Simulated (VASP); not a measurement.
Set up this calculation in VASP 6.6.1, as the native input.

```yaml
Task: relaxation of cell and atoms
Functional: PBE
Potentials_or_basis: VASP PAW PBE potentials, release 64 (Cu)
Cutoff: 600 eV
k_mesh: 20 × 20 × 20
Occupations: gaussian, width 0.1 eV
Spin: no spin polarisation
Dipole_correction: no
Further_INCAR_settings: ALGO = Normal; EDIFF = 1e-07; IBRION = 2; EDIFFG = -0.002; NSW = 100; ISIF = 3
```

The structure of Cu lies in POSCAR:

```
Cu
1.0
    0.0000000000      1.8135739188      1.8135739188
    1.8135739188      0.0000000000      1.8135739188
    1.8135739188      1.8135739188      0.0000000000
Cu
1
Direct
    0.0000000000      0.0000000000      0.0000000000
```

These files were run (other wordings do the same):

INCAR

```
SYSTEM = Cu
ALGO = Normal
EDIFF = 1E-7
EDIFFG = -0.002
ENCUT = 600
GGA = PE
GGA_COMPAT = .FALSE.
IBRION = 2
ISIF = 3
ISMEAR = 0
LASPH = .TRUE.
LCHARG = .FALSE.
LREAL = .FALSE.
LWAVE = .FALSE.
NELM = 120
NELMIN = 4
NSW = 100
PREC = Accurate
SIGMA = 0.1
```

KPOINTS

```
k-points
0
G
  20 20 20
  0 0 0
```

Potentials or basis: VASP PAW PBE potentials, release 64 (Cu).

Command:

```bash
$ cat potpaw_PBE.64/Cu/POTCAR > POTCAR
$ mpirun -np 1 vasp_std > vasp.out
```

It gave:

| Property | Result |
| --- | --- |
| Relaxed volume | 12.01 Å³/atom |
| Relaxed cell | a = 2.570 Å, b = 2.570 Å, c = 2.570 Å, α = 60.00°, β = 60.00°, γ = 60.00° |
| Space group after relaxing (to 0.1 Å) | Fm-3m (No. 225) |
| Energy gained by relaxing | 0.2 meV/atom |
| Ionic steps | 3 |
| Pressure after relaxing | 0.0 GPa |
| Band gap on the k mesh | zero (an odd number of electrons rules out a gap without spin polarisation) |

Wall time 52 s on 1 thread of Intel Xeon 8481C, on a shared host, peak memory 0.16 GiB.
